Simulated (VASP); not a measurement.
Set up this calculation in VASP 6.6.1, as the native input.

```
Task                   : single point
Functional             : PBE
Potentials or basis    : VASP PAW PBE potentials, release 64 (Sc_sv, Si, Ru_pv)
Cutoff                 : 400 eV
k mesh                 : 1 × 1 × 1, shifted
Occupations            : fermi-dirac, width 0.1051 eV
Spin                   : no spin polarisation
Dipole correction      : no
Further INCAR settings : ALGO = Normal; EDIFF = 1e-06; NBANDS = 104; ISYM = 0
```

The structure of Sc2Si2Ru lies in POSCAR:

```
Sc2Si2Ru
1.0
    7.1532990000      0.1894690000     -0.0642930000
    0.1894690000      7.2287690000      0.1340270000
   -0.0642930000      0.1340270000      6.9630970000
Sc Si Ru
8 8 4
Direct
    0.8661497918      0.3056708243      0.0726919681
    0.5584366911      0.0274364785      0.1396106275
    0.7977821631      0.6825286924      0.3740123878
    0.1369163489      0.8053445670      0.5583409001
    0.4452770721      0.4861456133      0.2298004122
    0.4272150679      0.2056480582      0.6815990853
    0.0803368662      0.3842725030      0.4235974606
    0.0571384997      0.8657761352      0.0693467616
    0.4647741943      0.8743166892      0.4861133895
    0.2285078754      0.2304851534      1.0312467603
    0.1920940772      0.5219113414      0.8352914074
    0.8931755330      0.5393785757      0.7071246662
    0.4117541272      0.8206694027      0.8537445407
    0.8826689243      0.0212173685      0.3559293706
    0.7117020016      0.7067607297      0.9861332445
    0.9828561463      0.1586497065      0.7382777270
    0.7340134351      0.3052291244      0.4402349963
    0.2892407954      0.1179264471      0.3453766091
    0.4942483639      0.5703770569      0.6214066506
    0.7728335889      0.9094614726      0.7024636304
```

These files were run (other wordings do the same):

INCAR

```
SYSTEM = Sc2Si2Ru
PREC = Accurate
ENCUT = 400
EDIFF = 1E-6
ISMEAR = -1
SIGMA = 0.1051
LREAL = .FALSE.
LASPH = .TRUE.
NELM = 120
ALGO = Normal
ISIF = 2
LWAVE = .FALSE.
LCHARG = .FALSE.
GGA = PE
ISYM = 0
NBANDS = 104
GGA_COMPAT = .FALSE.
```

KPOINTS

```
Automatic mesh
0
Gamma
  1 1 1
  0.25 0.25 0.25
```

Potentials or basis: VASP PAW PBE potentials, release 64 (Sc_sv, Si, Ru_pv).

Command:

```sh
$ cat potpaw_PBE.64/Sc_sv/POTCAR potpaw_PBE.64/Si/POTCAR potpaw_PBE.64/Ru_pv/POTCAR > POTCAR
$ mpirun -np 1 vasp_std > vasp.out
```

Results of the run:

```yaml
Pressure: 0.6 GPa
Largest_force: 2.434 eV/Å
```

Caveat: the k points lie up to 0.90 Å⁻¹ apart, too coarse for converged energies, forces and pressures; the atoms stand as in a frame of molecular dynamics.

Wall time 110 s on 1 thread of Intel(R) Xeon(R) Processor (Emerald Rapids), with other jobs on the host, peak memory 0.32 GiB.
